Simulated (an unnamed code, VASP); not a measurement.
**Two plane-wave programs on ZrO2**

INCAR

```
  ALGO = Normal
  EDIFF = 1E-6
  ENCUT = 600
  GGA = PS
  GGA_COMPAT = False
  ISIF = 2
  ISMEAR = 0
  LASPH = True
  LCHARG = False
  LREAL = False
  LWAVE = False
  NBANDS = 19
  NELM = 120
  PREC = Accurate
  SIGMA = 0.02
```

KPOINTS

```
k-points
0
Gamma
  6 6 6
```

POSCAR

```
ZrO2
1.0
    0.0000000000      2.4716250000      2.6666666667
    2.4716250000      0.0000000000      2.6666666667
    2.4716250000      2.4716250000      0.0000000000
Zr O
1 2
Direct
    0.0000000000      0.0000000000      0.0000000000
    0.2500000000      0.2500000000      0.2500000000
    0.7500000000      0.7500000000      0.7500000000
```

Input for the unnamed code:

```yaml
crystal:
  lattice:
    - [0.0, 2.471625, 2.6666666666666665]
    - [2.471625, 0.0, 2.6666666666666665]
    - [2.471625, 2.471625, 0.0]
  atoms:
    - { symbol: Zr, position: [0.0, 0.0, 0.0] }
    - { symbol: O, position: [0.25, 0.25, 0.25] }
    - { symbol: O, position: [0.75, 0.75, 0.75] }
basis:
  ecutwfc: 476.19925930478996
kpoints:
  mp_grid:
    grid: [6, 6, 6]
hamiltonian:
  xc: pbesol
  pseudopotentials:
    kind: paw
scf:
  occupations:
    method: gaussian
    width: 0.02
output:
  stress: true
```

Alike in both runs: task single point; functional PBEsol; k mesh 6 × 6 × 6; occupations gaussian, width 0.02 eV; no spin polarisation.

|  | VASP | unnamed code |
| --- | --- | --- |
| version | VASP 6.6.1 | unnamed code |
| potentials or method | VASP PAW PBE potentials, release 64 (Zr_sv, O), cutoff 600 eV | plane waves, PAW |
| valence electrons in the cell | 24 | 24 |

The unnamed code gave:

* pressure (GPa): -0.7
* traceless stress, the component that is largest in VASP (GPa): -22.68

Problem. What did VASP give for the same quantities?

Solution. Pressure (GPa): -0.4; traceless stress, the component that is largest in VASP (GPa): -22.65.

VASP's potentials were made for PBE, not for PBEsol.
